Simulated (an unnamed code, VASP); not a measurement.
One calculation of WSe2, two programs

```
W Se
1.0
     3.24861    0.00000    0.00000
    -1.62430    2.81338    0.00000
     0.00000    0.00000   23.62832
W Se
2 4
Direct
  0.60071 0.33333 0.13547
  0.39406 0.66667 0.86453
  0.27792 0.66667 0.20589
  0.72639 0.33333 0.93511
  0.27960 0.66667 0.06489
  0.72824 0.33333 0.79411
```

Change from the starting cell: mode 4 frozen in at -0.200 Å and mode 11 at -0.020 Å (largest displacements).

Alike in both runs: task single point; functional LDA; k mesh 9 × 9 × 2; occupations gaussian, width 0.05 eV; no spin polarisation.

|  | VASP | unnamed code |
| --- | --- | --- |
| version | VASP 6.6.1 | unnamed code |
| potentials or method | VASP PAW LDA potentials, release 64 (W_sv, Se) | scalar-relativistic, plane waves, PAW |
| plane-wave cutoff (eV) | 520 | 420 |
| valence electrons in the cell | 52 | 92 |

The unnamed code gave:

- gap on the k mesh at the Fermi level (eV): 1.37
- least direct gap on the mesh (eV): 1.69
- rms of the force components (eV/Å): 0.211

Problem. What did VASP give for the same quantities?

Solution. gap on the k mesh at the Fermi level (eV): 1.36; least direct gap on the mesh (eV): 1.69; rms of the force components (eV/Å): 0.217.

The unnamed code warns that its potentials were made for another functional, while VASP's fit it. LDA's correlation is that of Perdew and Zunger in VASP and of Perdew and Wang (1992) in the unnamed code. Atom by atom the forces differ by 0.049 eV/Å (rms over components). VASP's potentials hold 52 valence electrons a cell and the unnamed code's 92, so a difference there can come from the potentials and not from the codes.

Neither program's run includes spin-orbit coupling.

Cost of the runs:

- unnamed code: 90 s of wall time on 2 threads of an Arm Neoverse N1, started by `dft run input.yaml --threads 2 --pin off --max-ram 4096MiB --backend cpu --events-out ev --progress --plain --runs-dir out`.

Each time is that of a single run on a shared host, so it is rough. A run may also have computed things that aren't shown. The unnamed code was a development build.
